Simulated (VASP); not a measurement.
# Te2Pt in VASP: single point with PBE+D3(BJ)

Aim: the single point of Te2Pt with PBE+D3(BJ).

Everything below comes from runs of VASP 6.6.1. Logs are shortened: lines on timing, memory, paths and dates and some standing lists are left out, and cuts for length are marked.

## (1) The cell of the first run

The cell holds a slab with vacuum, 3 atoms: a = 3.997 Å, b = 3.997 Å, c = 21.660 Å, α = 90.00°, β = 90.00°, γ = 120.00°.

## (2) Single point, PBE+D3(BJ)

INCAR reads:

```
PREC     = Accurate       # precision mode
ENCUT    = 400            # plane-wave cutoff, eV
EDIFF    = 1E-6           # SCF threshold, eV
ISMEAR   = 0              # smearing method
SIGMA    = 0.04           # smearing width, eV
LREAL    = F              # projectors in reciprocal space
LASPH    = T              # aspherical terms in the spheres
NELM     = 120            # most SCF steps
ALGO     = Normal         # electronic algorithm
ISIF     = 2              # what is computed and relaxed
LWAVE    = F              # write WAVECAR
LCHARG   = F              # write CHGCAR
LDIPOL   = T            
IDIPOL   = 3            
DIPOL    = 0.5 0.5 0.416
GGA      = PE             # functional
IVDW     = 12             # dispersion correction
NBANDS   = 18             # bands
GGA_COMPAT= F            
NELMDL   = -8
```

KPOINTS reads:

```
regular mesh
0
Gamma
  12 12 1
```

POSCAR reads:

```
Te2Pt
1.0
    3.9974930280      0.0000000000      0.0000000000
   -1.9987465140      3.4619305137      0.0000000000
    0.0000000000      0.0000000000     21.6600000000
Te Pt
2 1
Direct
    0.3333333333      0.6666666667      0.3509995930
    0.6666666667      0.3333333333      0.4796407492
    0.0000000000      0.0000000000      0.4161920003
```

Potentials or basis: VASP PAW PBE potentials, release 64 (Te, Pt).

Run with:

```bash
$ cat potpaw_PBE.64/Te/POTCAR potpaw_PBE.64/Pt/POTCAR > POTCAR
$ mpirun -np 1 vasp_std > vasp.out
```

OUTCAR:

```text
PREC = Accurate
   ENCUT = 400
   EDIFF = 1E-6
   ISMEAR = 0
   LREAL = F
   LASPH = T
   NELM = 120
   ISIF = 2
   GGA = PE
   IVDW = 12
   NELMDL = -8
 IVDW          = 12

 ion  position               nearest neighbor table
   1  0.333  0.667  0.351-   3 2.71   3 2.71   3 2.71   2 3.62   2 3.62   2 3.62
   2  0.667  0.333  0.480-   3 2.69   3 2.69   3 2.69   1 3.62   1 3.62   1 3.62
   3  0.000  0.000  0.416-   2 2.69   2 2.69   2 2.69   1 2.71   1 2.71   1 2.71

  LATTYP: Found a hexagonal cell.
 ALAT       =     3.9974930280
 C/A-ratio  =     5.4183959417

  Lattice vectors:

 A1 = (   3.9974930280,   0.0000000000,   0.0000000000)
 A2 = (  -1.9987465140,   3.4619305137,   0.0000000000)
 A3 = (   0.0000000000,   0.0000000000,  21.6600000000)

Analysis of symmetry for initial positions (statically):
=====================================================================
 Subroutine PRICEL returns:
 Original cell was already a primitive cell.

 Routine SETGRP: Setting up the symmetry group for a
 hexagonal supercell.

 Subroutine GETGRP returns: Found  6 space group operations
 (whereof  6 operations were pure point group operations)
 out of a pool of 24 trial point group operations.

The static configuration has the point symmetry C_3v.

Analysis of symmetry for dynamics (positions and initial velocities):
=====================================================================
 Subroutine PRICEL returns:
 Original cell was already a primitive cell.

 Routine SETGRP: Setting up the symmetry group for a
 hexagonal supercell.

 Subroutine GETGRP returns: Found  6 space group operations
 (whereof  6 operations were pure point group operations)
 out of a pool of 24 trial point group operations.

The dynamic configuration has the point symmetry C_3v.

 Subroutine INISYM returns: Found  6 space group operations
 (whereof  6 operations are pure point group operations),
 and found     1 'primitive' translations

----------------------------------------------------------------------------------------

                                     Primitive cell

  volume of cell :     299.7537

  direct lattice vectors                    reciprocal lattice vectors
     3.997493028  0.000000000  0.000000000     0.250156784  0.144428087  0.000000000
    -1.998746514  3.461930514  0.000000000     0.000000000  0.288856173  0.000000000
     0.000000000  0.000000000 21.660000000     0.000000000  0.000000000  0.046168052

  length of vectors
     3.997493028  3.997493028 21.660000000     0.288856173  0.288856173  0.046168052

  position of ions in fractional coordinates (direct lattice)
     0.333333333  0.666666667  0.350999593
     0.666666667  0.333333333  0.479640749
     0.000000000  0.000000000  0.416192000

  ion indices of the primitive-cell ions
   primitive index   ion index
                 1           1
                 2           2
                 3           3

----------------------------------------------------------------------------------------

 KPOINTS: regular mesh

Automatic generation of k-mesh.
 Grid dimensions read from file:
 generate k-points for:   12   12    1

 Generating k-lattice:

  Cartesian coordinates                     Fractional coordinates (reciprocal lattice)
     0.020846399  0.012035674  0.000000000     0.083333333  0.000000000  0.000000000
     0.000000000  0.024071348  0.000000000     0.000000000  0.083333333  0.000000000
     0.000000000  0.000000000  0.046168052     0.000000000  0.000000000  1.000000000

  Length of vectors
     0.024071348  0.024071348  0.046168052

  Shift w.r.t. Gamma in fractional coordinates (k-lattice)
     0.000000000  0.000000000  0.000000000

 Subroutine IBZKPT returns following result:
 ===========================================

 Found     19 irreducible k-points:

 Following reciprocal coordinates:
            Coordinates               Weight
  0.000000  0.000000  0.000000      1.000000
  0.083333  0.000000  0.000000      6.000000
  0.166667  0.000000  0.000000      6.000000
  0.250000  0.000000  0.000000      6.000000
  0.333333  0.000000  0.000000      6.000000
  0.416667 -0.000000  0.000000      6.000000
[... 11 lines left out ...]
  0.333333  0.250000  0.000000     12.000000
  0.333333  0.333333  0.000000      2.000000
   k-points           NKPTS =     19   k-points in BZ     NKDIM =     19   number of bands    NBANDS=     18
   number of dos      NEDOS =    301   number of ions     NIONS =      3
   total plane-waves  NPLWV = 112896
   dimension x,y,z NGX =    28 NGY =   28 NGZ =  144
   dimension x,y,z NGXF=    56 NGYF=   56 NGZF=  288
   ions per type =               2   1
   NGX,Y,Z   is equivalent  to a cutoff of  11.64, 11.64, 11.05 a.u.
   NGXF,Y,Z  is equivalent  to a cutoff of  23.29, 23.29, 22.10 a.u.
 SYSTEM =  unknown system
   PREC   = accura    normal or accurate (medium, high low for compatibility)
   ISTART =      0    job   : 0-new  1-cont  2-samecut
   ICHARG =      2    charge: 1-file 2-atom 10-const
   ISPIN  =      1    spin polarized calculation?
   LNONCOLLINEAR =      F non collinear calculations
   LSORBIT =      F    spin-orbit coupling
   LASPH  =      T    aspherical Exc in radial PAW
   ENCUT  =  400.0 eV  29.40 Ry    5.42 a.u.   6.52  6.52 35.32*2*pi/ulx,y,z
   NELM   =    120;   NELMIN=  2; NELMDL= -8     # of ELM steps
   EDIFF  = 0.1E-05   stopping-criterion for ELM
   LREAL  =      F    real-space projection
   EDIFFG = 0.1E-04   stopping-criterion for IOM
   NSW    =      0    number of steps for IOM
   IBRION =     -1    ionic relax: 0-MD 1-quasi-New 2-CG
   NFREE  =      0    steps in history (QN), initial steepest desc. (CG)
   ISIF   =      2    stress and relaxation
   ISYM   =      2    0-nonsym 1-usesym 2-fastsym
   POTIM  = 0.5000    time-step for ionic-motion
   TEBEG  =    0.0;   TEEND  =   0.0 temperature during run
   PSTRESS=    0.0 pullay stress
   NELECT =      22.0000    total number of electrons
   NUPDOWN=      -1.0000    fix difference up-down
   EMIN   =  10.00;   EMAX   =-10.00  energy-range for DOS
   EFERMI =   0.00;   METHOD = LEGACY
   ISMEAR =     0;   SIGMA  =   0.04  broadening in eV -4-tet -1-fermi 0-gaus
   EFERMI_NEDOS =   21; number of points for ismear=-14 and -15
   IALGO  =     38    algorithm
   IMIX   =      4    mixing-type and parameters
     AMIX     =   0.40;   BMIX     =  1.00
     AMIX_MAG =   1.60;   BMIX_MAG =  1.00
  volume/ion in A,a.u.               =      99.92       674.28
  Fermi-wavevector in a.u.,A,eV,Ry     =   0.685426  1.295268  6.392146  0.469809
  Thomas-Fermi vector in A             =   1.765364
   LORBIT       =      0    0 simple, 1 ext, 2 COOP (PROOUT), +10 PAW based schemes
   GGA     = PE    functional components
   LHFCALC =     F    Hartree Fock is set to
   AEXX    =    0.0000 exact exchange contribution
   IVDW    =    12    specifies the selected vdW correction
   LEPSILON=     F    determine dielectric tensor
   LRPA    =     F    only Hartree local field effects (RPA)
 non-spin polarized calculation
 Gauss-broadening in eV      SIGMA  =   0.04
  energy-cutoff  :      400.00
  volume of cell :      299.75
 maximum number of plane-waves:      5507
 NGX is ok and might be reduce to    28
   NGX = 13   NGY = 13   NGZ = 71

 dipolmoment           0.000000      0.000000     -0.000041 electrons x Angstroem

 number of electron      22.0000003 magnetization

 dipolmoment           0.000000      0.000000      0.001083 electrons x Angstroem

 Free energy of the ion-electron system (eV)
  ---------------------------------------------------
  ext. energy  EPLUGINS =         0.00000000
  ---------------------------------------------------
  free energy    TOTEN  =       -13.48237736 eV

  energy without entropy =      -13.48237736  energy(sigma->0) =      -13.48237736

 E-fermi :  -1.3742     XC(G=0):  -3.2531

 val. band max:       -1.5604574074   @ k =   0.0000   0.0000   0.0000
 cond. band min:      -0.8197896624   @ k =   0.2500   0.2500   0.0000
 fundamental gap:      0.7406677450
 Fermi energy:        -1.3741723883

 k-point     1 :       0.0000    0.0000    0.0000
  band No.  band energies     occupation
      1     -14.4509      2.00000
      2     -12.4624      2.00000
      3      -6.6869      2.00000
      4      -6.6668      2.00000
      5      -6.6668      2.00000
      6      -4.9232      2.00000
[... 10 lines left out ...]
     17       3.2827      0.00000
     18       4.1122      0.00000

 k-point     2 :       0.0833    0.0000    0.0000
  band No.  band energies     occupation
      1     -14.3755      2.00000
      2     -12.4594      2.00000
      3      -6.6887      2.00000
      4      -6.6297      2.00000
      5      -6.6208      2.00000
      6      -4.9871      2.00000
[... 10 lines left out ...]
     17       3.4118      0.00000
     18       4.0278      0.00000

 k-point     3 :       0.1667    0.0000    0.0000
  band No.  band energies     occupation
      1     -14.1563      2.00000
      2     -12.4537      2.00000
      3      -6.7254      2.00000
      4      -6.5301      2.00000
      5      -6.4372      2.00000
      6      -5.2291      2.00000
[... 10 lines left out ...]
     17       3.7599      0.00000
     18       4.2639      0.00000

 k-point     4 :       0.2500    0.0000    0.0000
  band No.  band energies     occupation
      1     -13.8167      2.00000
      2     -12.4543      2.00000
      3      -6.7513      2.00000
      4      -6.4068      2.00000
      5      -6.2261      2.00000
      6      -5.6689      2.00000
[... 270 lines left out ...]
      4      -6.5353      2.00000
      5      -6.1732      2.00000
      6      -5.4497      2.00000
[... 10 lines left out ...]
     17       5.6100      0.00000
     18       5.6433      0.00000

 k-point    18 :       0.3333    0.2500    0.0000
  band No.  band energies     occupation
      1     -12.6690      2.00000
      2     -12.5338      2.00000
      3      -7.3033      2.00000
      4      -6.5370      2.00000
      5      -6.2839      2.00000
      6      -5.3332      2.00000
[... 10 lines left out ...]
     17       5.5470      0.00000
     18       5.8789      0.00000

 k-point    19 :       0.3333    0.3333    0.0000
  band No.  band energies     occupation
      1     -12.5894      2.00000
      2     -12.5336      2.00000
      3      -7.1976      2.00000
      4      -6.5760      2.00000
      5      -6.5493      2.00000
      6      -5.2816      2.00000
[... 10 lines left out ...]
     17       5.6133      0.00000
     18       5.8766      0.00000

------------------------ aborting loop because EDIFF is reached ----------------------------------------

 vacuum level on the upper side and lower side of the slab       (xc-potential included)         0.000        -0.013

 Edisp (eV)   -1.02732

 E8    (eV) :    -0.5014

  FORCE on cell =-STRESS in cart. coord.  units (eV):
  Direction    XX          YY          ZZ          XY          YZ          ZX
  --------------------------------------------------------------------------------------
  -------------------------------------------------------------------------------------
  Total      -0.47957    -0.47957    -0.00233    -0.00000     0.00000     0.00000
  in kB      -2.56327    -2.56327    -0.01247    -0.00000     0.00000     0.00000
  external pressure =       -1.71 kB  Pullay stress =        0.00 kB

 VOLUME and BASIS-vectors are now :
 -----------------------------------------------------------------------------
  energy-cutoff  :      400.00
  volume of cell :      299.75
      direct lattice vectors                 reciprocal lattice vectors
     3.997493028  0.000000000  0.000000000     0.250156784  0.144428087  0.000000000
    -1.998746514  3.461930514  0.000000000     0.000000000  0.288856173  0.000000000
     0.000000000  0.000000000 21.660000000     0.000000000  0.000000000  0.046168052

 POSITION                                       TOTAL-FORCE (eV/Angst)
 -----------------------------------------------------------------------------------
     -0.00000      2.30795      7.60265         0.000000      0.000000      0.111831
      1.99875      1.15398     10.38902         0.000000     -0.000000      0.130618
      0.00000      0.00000      9.01472        -0.000000      0.000000     -0.242448
 -----------------------------------------------------------------------------------
    total drift:                                0.000000     -0.000000     -0.000055

  FREE ENERGIE OF THE ION-ELECTRON SYSTEM (eV)
  ---------------------------------------------------
  free  energy   TOTEN  =       -14.5097001892 eV

  energy  without entropy=      -14.5097001892  energy(sigma->0) =      -14.50970019

 vacuum level on the upper side and lower side of the slab         3.176         3.162
```

Run time: 2.1 min. Hardware: 1 thread of Intel Xeon 8481C, shared host; peak memory 0.36 GiB.

What came out:

- Free energy: -14.5097 eV
- Largest force: 0.242 eV/Å
- Band gap on the k mesh: 0.74 eV (least direct gap 1.22 eV)
- Dispersion energy per atom: -0.342 eV

Forces in eV/Å, atoms in the order of the input:
```
Te   0.000  0.000  0.112
Te   0.000  0.000  0.131
Pt   0.000  0.000 -0.242
```

Caveat: spin-orbit coupling is left out, which moves the levels of the heavy elements.
